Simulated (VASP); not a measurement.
# Co (Fm-3m) in VASP: a series of runs

The runs below take Co through relaxation of cell and atoms, single point, with revPBE.

Everything below comes from runs of VASP 6.6.1. Logs are shortened: lines on timing, memory, paths and dates and some standing lists are left out, and cuts for length are marked.

## Step 1: The cell of the first run

Symmetry: Fm-3m, No. 225, cubic system. The conventional cell has a = 3.538 Å, b = 3.538 Å, c = 3.538 Å, α = 90.00°, β = 90.00°, γ = 90.00°. Within 3.3 Å of Co (site symmetry m-3m) lie 12 Co at 2.50 Å.

## Step 2: Relaxation of cell and atoms, revPBE

INCAR reads:

```
PREC = Accurate
ENCUT = 600
EDIFF = 1E-6
ISMEAR = -1
SIGMA = 0.1
LREAL = F
LASPH = T
NELM = 80
ALGO = Normal
ISIF = 3
LWAVE = F
LCHARG = F
GGA = RE
IBRION = 2
NSW = 80
EDIFFG = -0.01
```

KPOINTS reads:

```
Automatic mesh
0
Gamma
  15 15 15
```

POSCAR reads:

```
Co
1.0
    0.0000000000      1.7691019796      1.7691019796
    1.7691019796      0.0000000000      1.7691019796
    1.7691019796      1.7691019796      0.0000000000
Co
1
Direct
    0.0000000000      0.0000000000      0.0000000000
```

Potentials or basis: VASP PAW PBE potentials, release 64 (Co).

Run with:

```console
$ cat potpaw_PBE.64/Co/POTCAR > POTCAR
$ mpirun -np 1 vasp_std > vasp.out
```

OUTCAR:

```text
PREC = Accurate
   ENCUT = 600
   EDIFF = 1E-6
   ISMEAR = -1
   LREAL = F
   LASPH = T
   NELM = 80
   ISIF = 3
   GGA = RE
   IBRION = 2
   NSW = 80
   EDIFFG = -0.01

 ion  position               nearest neighbor table
   1  0.000  0.000  0.000-

  LATTYP: Found a face centered cubic cell.
 ALAT       =     3.5382039592

  Lattice vectors:

 A1 = (   0.0000000000,   1.7691019796,   1.7691019796)
 A2 = (   1.7691019796,   0.0000000000,   1.7691019796)
 A3 = (   1.7691019796,   1.7691019796,   0.0000000000)

Analysis of symmetry for initial positions (statically):
=====================================================================
 Subroutine PRICEL returns:
 Original cell was already a primitive cell.

 Routine SETGRP: Setting up the symmetry group for a
 face centered cubic supercell.

 Subroutine GETGRP returns: Found 48 space group operations
 (whereof 48 operations were pure point group operations)
 out of a pool of 48 trial point group operations.

The static configuration has the point symmetry O_h .

Analysis of symmetry for dynamics (positions and initial velocities):
=====================================================================
 Subroutine PRICEL returns:
 Original cell was already a primitive cell.

 Routine SETGRP: Setting up the symmetry group for a
 face centered cubic supercell.

 Subroutine GETGRP returns: Found 48 space group operations
 (whereof 48 operations were pure point group operations)
 out of a pool of 48 trial point group operations.

The dynamic configuration has the point symmetry O_h .

 Subroutine INISYM returns: Found 48 space group operations
 (whereof 48 operations are pure point group operations),
 and found     1 'primitive' translations

----------------------------------------------------------------------------------------

                                     Primitive cell

  volume of cell :      11.0736

  direct lattice vectors                    reciprocal lattice vectors
     0.000000000  1.769101980  1.769101980    -0.282629269  0.282629269  0.282629269
     1.769101980  0.000000000  1.769101980     0.282629269 -0.282629269  0.282629269
     1.769101980  1.769101980  0.000000000     0.282629269  0.282629269 -0.282629269

  length of vectors
     2.501888013  2.501888013  2.501888013     0.489528254  0.489528254  0.489528254

  position of ions in fractional coordinates (direct lattice)
     0.000000000  0.000000000  0.000000000

  ion indices of the primitive-cell ions
   primitive index   ion index
                 1           1

----------------------------------------------------------------------------------------

 KPOINTS: Automatic mesh

Automatic generation of k-mesh.
 Grid dimensions read from file:
 generate k-points for:   15   15   15

 Generating k-lattice:

  Cartesian coordinates                     Fractional coordinates (reciprocal lattice)
    -0.018841951  0.018841951  0.018841951     0.066666667  0.000000000  0.000000000
     0.018841951 -0.018841951  0.018841951     0.000000000  0.066666667  0.000000000
     0.018841951  0.018841951 -0.018841951     0.000000000  0.000000000  0.066666667

  Length of vectors
     0.032635217  0.032635217  0.032635217

  Shift w.r.t. Gamma in fractional coordinates (k-lattice)
     0.000000000  0.000000000  0.000000000

 Subroutine IBZKPT returns following result:
 ===========================================

 Found    120 irreducible k-points:

 Following reciprocal coordinates:
            Coordinates               Weight
  0.000000  0.000000  0.000000      1.000000
  0.066667  0.000000  0.000000      8.000000
  0.133333  0.000000  0.000000      8.000000
  0.200000  0.000000  0.000000      8.000000
  0.266667  0.000000  0.000000      8.000000
  0.333333  0.000000  0.000000      8.000000
[... 16 lines left out ...]
  0.133333  0.133333  0.000000      6.000000
  0.200000  0.133333  0.000000     24.000000
 [... further k-points ...]
   k-points           NKPTS =    120   k-points in BZ     NKDIM =    120   number of bands    NBANDS=      8
   number of dos      NEDOS =    301   number of ions     NIONS =      1
   total plane-waves  NPLWV =   8000
   dimension x,y,z NGX =    20 NGY =   20 NGZ =   20
   dimension x,y,z NGXF=    40 NGYF=   40 NGZF=   40
   ions per type =               1
   NGX,Y,Z   is equivalent  to a cutoff of  13.29, 13.29, 13.29 a.u.
   NGXF,Y,Z  is equivalent  to a cutoff of  26.58, 26.58, 26.58 a.u.
 SYSTEM =  unknown system
   PREC   = accura    normal or accurate (medium, high low for compatibility)
   ISTART =      0    job   : 0-new  1-cont  2-samecut
   ICHARG =      2    charge: 1-file 2-atom 10-const
   ISPIN  =      1    spin polarized calculation?
   LNONCOLLINEAR =      F non collinear calculations
   LSORBIT =      F    spin-orbit coupling
   LASPH  =      T    aspherical Exc in radial PAW
   ENCUT  =  600.0 eV  44.10 Ry    6.64 a.u.   5.00  5.00  5.00*2*pi/ulx,y,z
   NELM   =     80;   NELMIN=  2; NELMDL= -5     # of ELM steps
   EDIFF  = 0.1E-05   stopping-criterion for ELM
   LREAL  =      F    real-space projection
   EDIFFG = -.1E-01   stopping-criterion for IOM
   NSW    =     80    number of steps for IOM
   IBRION =      2    ionic relax: 0-MD 1-quasi-New 2-CG
   NFREE  =      1    steps in history (QN), initial steepest desc. (CG)
   ISIF   =      3    stress and relaxation
   ISYM   =      2    0-nonsym 1-usesym 2-fastsym
   POTIM  = 0.5000    time-step for ionic-motion
   TEBEG  =    0.0;   TEEND  =   0.0 temperature during run
   PSTRESS=    0.0 pullay stress
   NELECT =       9.0000    total number of electrons
   NUPDOWN=      -1.0000    fix difference up-down
   EMIN   =  10.00;   EMAX   =-10.00  energy-range for DOS
   EFERMI =   0.00;   METHOD = LEGACY
   ISMEAR =    -1;   SIGMA  =   0.10  broadening in eV -4-tet -1-fermi 0-gaus
   EFERMI_NEDOS =   21; number of points for ismear=-14 and -15
   IALGO  =     38    algorithm
   IMIX   =      4    mixing-type and parameters
     AMIX     =   0.40;   BMIX     =  1.00
     AMIX_MAG =   1.60;   BMIX_MAG =  1.00
  volume/ion in A,a.u.               =      11.07        74.73
  Fermi-wavevector in a.u.,A,eV,Ry     =   1.527775  2.887077 31.757320  2.334097
  Thomas-Fermi vector in A             =   2.635625
   LORBIT       =      0    0 simple, 1 ext, 2 COOP (PROOUT), +10 PAW based schemes
   GGA     = RE    functional components
   LHFCALC =     F    Hartree Fock is set to
   AEXX    =    0.0000 exact exchange contribution
   IVDW    =     0    specifies the selected vdW correction
   LEPSILON=     F    determine dielectric tensor
   LRPA    =     F    only Hartree local field effects (RPA)
 conjugate gradient relaxation of ions
 non-spin polarized calculation
  energy-cutoff  :      600.00
  volume of cell :       11.07
 maximum number of plane-waves:       378
   NGX =  9   NGY =  9   NGZ =  9

--------------------------------------- Ionic step        1  -------------------------------------------

 number of electron       9.0000000 magnetization

 Free energy of the ion-electron system (eV)
  ---------------------------------------------------
  ext. energy  EPLUGINS =         0.00000000
  ---------------------------------------------------
  free energy    TOTEN  =        -6.41671831 eV

  energy without entropy =       -6.33207771  energy(sigma->0) =       -6.37439801

 E-fermi :   9.8747     XC(G=0): -13.2209

 val. band max:        9.8562660570   @ k =   0.3333   0.0667   0.0000
 cond. band min:       9.8774383950   @ k =   0.4667   0.4000   0.0000
 fundamental gap:      0.0211723380
 Fermi energy:         9.8747031528

 k-point     1 :       0.0000    0.0000    0.0000
  band No.  band energies     occupation
      1       1.2680      2.00000
      2       8.1668      2.00000
      3       8.1668      2.00000
      4       8.1668      2.00000
      5       9.3712      1.98707
      6       9.3712      1.98707
      7      32.8186      0.00000
      8      37.3103      0.00000

 k-point     2 :       0.0667    0.0000    0.0000
  band No.  band energies     occupation
      1       1.4422      2.00000
      2       8.1134      2.00000
      3       8.2098      2.00000
      4       8.2098      2.00000
      5       9.3521      1.98930
      6       9.3521      1.98930
      7      32.4318      0.00000
      8      35.3912      0.00000
[... 299 lines left out ...]
 POSITION                                       TOTAL-FORCE (eV/Angst)
 -----------------------------------------------------------------------------------
      0.00000      0.00000      0.00000        -0.000000      0.000000     -0.000000
 -----------------------------------------------------------------------------------
    total drift:                               -0.000000     -0.000000     -0.000000

  FREE ENERGIE OF THE ION-ELECTRON SYSTEM (eV)
  ---------------------------------------------------
  free  energy   TOTEN  =        -6.4105500274 eV

  energy  without entropy=       -6.3400570656  energy(sigma->0) =       -6.37530355

--------------------------------------- Ionic step        3  -------------------------------------------

 number of electron       8.9999997 magnetization

 Free energy of the ion-electron system (eV)
  ---------------------------------------------------
  ext. energy  EPLUGINS =         0.00000000
  ---------------------------------------------------
  free energy    TOTEN  =        -6.43853033 eV

  energy without entropy =       -6.36086845  energy(sigma->0) =       -6.39969939

 E-fermi :  10.6891     XC(G=0): -13.5449

 val. band max:       10.6858593809   @ k =   0.4667   0.4000   0.0000
 cond. band min:      10.7045645746   @ k =  -0.3333   0.3333   0.0000
 fundamental gap:      0.0187051937
 Fermi energy:        10.6891010810

 k-point     1 :       0.0000    0.0000    0.0000
  band No.  band energies     occupation
      1       1.7243      2.00000
      2       8.8356      2.00000
      3       8.8356      2.00000
      4       8.8356      2.00000
      5      10.1427      1.99157
      6      10.1427      1.99157
      7      34.0638      0.00000
      8      38.9564      0.00000

 k-point     2 :       0.0667    0.0000    0.0000
  band No.  band energies     occupation
      1       1.9059      2.00000
      2       8.7773      2.00000
      3       8.8820      2.00000
      4       8.8820      2.00000
      5      10.1216      1.99316
      6      10.1216      1.99316
      7      33.7290      0.00000
      8      36.9805      0.00000
[... 264 lines left out ...]
 POSITION                                       TOTAL-FORCE (eV/Angst)
 -----------------------------------------------------------------------------------
      0.00000      0.00000      0.00000         0.000000      0.000000      0.000000
 -----------------------------------------------------------------------------------
    total drift:                               -0.000000     -0.000000     -0.000000

  FREE ENERGIE OF THE ION-ELECTRON SYSTEM (eV)
  ---------------------------------------------------
  free  energy   TOTEN  =        -6.4385303273 eV

  energy  without entropy=       -6.3608684547  energy(sigma->0) =       -6.39969939

 reached required accuracy - stopping structural energy minimisation
```

Run time: 47 s. Hardware: 1 thread of Intel Xeon 8259CL, shared host; peak memory 0.11 GiB.

What came out:

- Free energy: -6.4385 eV
- Relaxed volume: 10.49 Å³/atom
- Relaxed cell: a = 2.457 Å, b = 2.457 Å, c = 2.457 Å, α = 60.00°, β = 60.00°, γ = 60.00°
- Space group after relaxing (to 0.05 Å): Fm-3m (No. 225)
- Energy gained by relaxing: 21.8 meV/atom
- Ionic steps: 3
- Pressure after relaxing: -0.1 GPa

The path:
| step | energy change (eV) | largest force (eV/Å) | pressure (GPa) | volume (Å³) |
| --- | --- | --- | --- | --- |
| 1 | 0.0000 | 0.0000 | -11.15 | 11.07 |
| 2 | 0.0062 | 0.0000 | 15.91 | 9.88 |
| 3 | -0.0218 | 0.0000 | -0.09 | 10.49 |

Final structure:
```
CELL_PARAMETERS angstrom
0.00000 1.73736 1.73736
1.73736 0.00000 1.73736
1.73736 1.73736 0.00000
ATOMIC_POSITIONS crystal
Co 0.00000 0.00000 0.00000
```

Caveat: the PAW data sets were made with another functional, which shifts forces and pressure a little; the run has no spin polarisation. Spin polarisation is off, so any magnetic state and its effect on volume and gap are missing.

## Step 3: Single point, revPBE

This run uses another cell than the first one, of 10.51 Å³/atom, 0.950 times its volume.

INCAR reads:

```
PREC = Accurate ; ENCUT = 520
EDIFF = 1E-7 ; ISMEAR = -1
SIGMA = 0.1 ; LREAL = F
LASPH = T ; NELM = 80
ALGO = Normal ; ISIF = 2
LWAVE = F ; LCHARG = F
GGA = RE ; NBANDS = 10
```

KPOINTS reads:

```
Automatic mesh
0
Gamma
  25 25 25
```

POSCAR reads:

```
Co
1.0
    0.0000000000      1.7388167297      1.7388167297
    1.7388167297      0.0000000000      1.7388167297
    1.7388167297      1.7388167297      0.0000000000
Co
1
Direct
    0.0000000000      0.0000000000      0.0000000000
```

Potentials or basis: VASP PAW PBE potentials, release 64 (Co).

Run with:

```console
$ cat potpaw_PBE.64/Co/POTCAR > POTCAR
$ mpirun -np 1 vasp_std > vasp.out
```

It took 71 s on 1 thread of Intel Xeon 8259CL, shared host; peak memory 0.13 GiB.

Results (log left out):

* Free energy: -6.4384 eV
* Pressure: -0.6 GPa

Levels at points of the mesh, in eV from the Fermi level:
| k point | band 1 | band 2 | band 3 | band 4 | band 5 | band 6 | band 7 | band 8 | band 9 |
| --- | --- | --- | --- | --- | --- | --- | --- | --- | --- |
| (0.00, 0.00, 0.00) | -8.95 | -1.85 | -1.85 | -1.85 | -0.55 | -0.55 | 23.35 | 28.22 | 28.22 |

Caveat: the PAW data sets were made with another functional, which shifts forces and pressure a little; the run has no spin polarisation.
